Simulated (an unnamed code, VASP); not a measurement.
## Al12H: VASP beside the unnamed code

File INCAR:

```
SYSTEM = Al12H
ALGO     = Normal         ! electronic algorithm
DIPOL    = 0.5 0.5 0.301
EDIFF    = 1E-7           ! SCF threshold, eV
ENCUT    = 520            ! plane-wave cutoff, eV
GGA      = PS             ! functional
IDIPOL   = 3            
ISIF     = 2              ! what is computed and relaxed
ISMEAR   = 0              ! smearing method
LASPH    = .TRUE.         ! aspherical terms in the spheres
LCHARG   = .FALSE.        ! write CHGCAR
LDIPOL   = .TRUE.       
LREAL    = .FALSE.        ! projectors in reciprocal space
LWAVE    = .FALSE.        ! write WAVECAR
NBANDS   = 30             ! bands
NELM     = 100            ! most SCF steps
PREC     = Accurate       ! precision mode
SIGMA    = 0.1            ! smearing width, eV
```

The input KPOINTS:

```
k-points
0
G
  5 5 1
  0 0 0
```

File POSCAR:

```
Al12H
1.0
    5.6788540124      0.0000000000      0.0000000000
    0.0000000000      5.6788540124      0.0000000000
    0.0000000000      0.0000000000     21.1413451746
Al H
12 1
Direct
    0.2500000000      0.2500000000      0.1892027195
    0.2500000000      0.7500000000      0.1892027195
    0.7500000000      0.2500000000      0.1892027195
    0.7500000000      0.7500000000      0.1892027195
    0.0000000000      0.0000000000      0.2870821533
    0.0000000000      0.5000000000      0.2870821533
    0.5000000000      0.0000000000      0.2870821533
    0.5000000000      0.5000000000      0.2870821533
    0.2500000000      0.2500000000      0.3850911618
    0.2500000000      0.7500000000      0.3850911618
    0.7500000000      0.2500000000      0.3850911618
    0.7500000000      0.7500000000      0.3850911618
    0.5000000000      0.5000000000      0.4640832971
```

Input for the unnamed code:

```yaml
crystal:
  lattice:
    - [5.6788540124, 0.0, 0.0]
    - [0.0, 5.6788540124, 0.0]
    - [0.0, 0.0, 21.1413451746]
  atoms:
    - { symbol: Al, position: [0.25, 0.25, 0.1892027195] }
    - { symbol: Al, position: [0.25, 0.75, 0.1892027195] }
    - { symbol: Al, position: [0.75, 0.25, 0.1892027195] }
    - { symbol: Al, position: [0.75, 0.75, 0.1892027195] }
    - { symbol: Al, position: [0.0, 0.0, 0.2870821533] }
    - { symbol: Al, position: [0.0, 0.5, 0.2870821533] }
    - { symbol: Al, position: [0.5, 0.0, 0.2870821533] }
    - { symbol: Al, position: [0.5, 0.5, 0.2870821533] }
    - { symbol: Al, position: [0.25, 0.25, 0.3850911618] }
    - { symbol: Al, position: [0.25, 0.75, 0.3850911618] }
    - { symbol: Al, position: [0.75, 0.25, 0.3850911618] }
    - { symbol: Al, position: [0.75, 0.75, 0.3850911618] }
    - { symbol: H, position: [0.5, 0.5, 0.4640832971] }
basis:
  ecutwfc: 420
kpoints:
  mp_grid: { grid: [5, 5, 1] }
hamiltonian:
  xc: pbesol
scf:
  occupations: { method: gaussian, width: 0.1 }
output:
  forces: true
  eigenvalues: true
  write_density: true
  write_potential: true
  elf: true
  volumetric_format: npy
efield:
  axis: 3
  dipole_correction: true
  ramp_width: 0.04
```

Alike in both runs: task single point; functional PBEsol; k mesh 5 × 5 × 1; occupations gaussian, width 0.1 eV; no spin polarisation.

```csv
,VASP,unnamed code
version,VASP 6.6.1,unnamed code
potentials or method,"VASP PAW PBE potentials, release 64 (Al, H)","scalar-relativistic, plane waves, PAW"
plane-wave cutoff (eV),520,420
valence electrons in the cell,37,37
```

|  | VASP | unnamed code | unnamed code less VASP |
| --- | --- | --- | --- |
| gap on the k mesh at the Fermi level (eV) | none | none | - |
| rms of the force components (eV/Å) | 0.224 | 0.224 | -0.0005 |

VASP's potentials were made for PBE, not for PBEsol. Atom by atom the forces differ by 0.001 eV/Å (rms over components). A gap of «none» marks a metal or a gap that the smearing closes. With one functional, cell and mesh, what is left measures potentials, basis and numerics. The unnamed code's warnings: xc potential rough in thin density.

Run times:

- unnamed code: 13 s of wall time on 1 thread of an Intel Xeon Platinum 8259CL (Skylake/Cascade Lake), started by `dft run input.yaml --threads 1 --pin off --max-ram 3072MiB --backend cpu --events-out ev --progress --plain --runs-dir out`.

Each run was timed once on a host shared with other jobs, which can slow it. A run may also have computed things that aren't shown. The unnamed code was a development build.
